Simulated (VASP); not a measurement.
SnSe2, 3 atoms in the cell. It takes space group Cm (No. 8, monoclinic). Conventional cell: a = 6.601 Å, b = 3.811 Å, c = 6.137 Å, α = 90.00°, β = 90.00°, γ = 90.00°. Sn (site symmetry m) has 6 Se at 2.60 to 2.76 Å within 3.4 Å. Se (site symmetry m) has 3 Sn at 2.60 to 2.72 Å within 3.4 Å. Se (site symmetry m) has 3 Sn at 2.64 to 2.76 Å within 3.5 Å.  This cell differs from its parent crystal: all Se atoms moved -0.100 Å, as atom 2 along Cartesian [0 1 0].

* Program: VASP 6.6.1
* Task: single point
* Functional: r2SCAN
* Potentials or basis: VASP PAW PBE potentials, release 64 (Sn_d, Se)
* Cutoff: 520 eV
* k mesh: 12 × 12 × 6
* Occupations: gaussian, width 0.05 eV
* Spin: no spin polarisation
* Dipole correction: no
* Further INCAR settings: ALGO = Normal; EDIFF = 1e-07; NBANDS = 20

Potentials or basis: VASP PAW PBE potentials, release 64 (Sn_d, Se).

The run is started by

```sh
$ cat potpaw_PBE.64/Sn_d/POTCAR potpaw_PBE.64/Se/POTCAR > POTCAR
$ cp INCAR.step1 INCAR
$ mpirun -np 1 vasp_std > vasp.out
$ cp INCAR.step2 INCAR
$ mpirun -np 1 vasp_std > vasp.out
```

Hardware: 1 thread of Oxide Virtual Turin-like Processor, on a shared host.

Problem. How long does it take, and how much memory?

Solution. Wall time 45 min on 1 thread of Oxide Virtual Turin-like Processor, on a shared host, peak memory 0.43 GiB. Counts: k points 242.
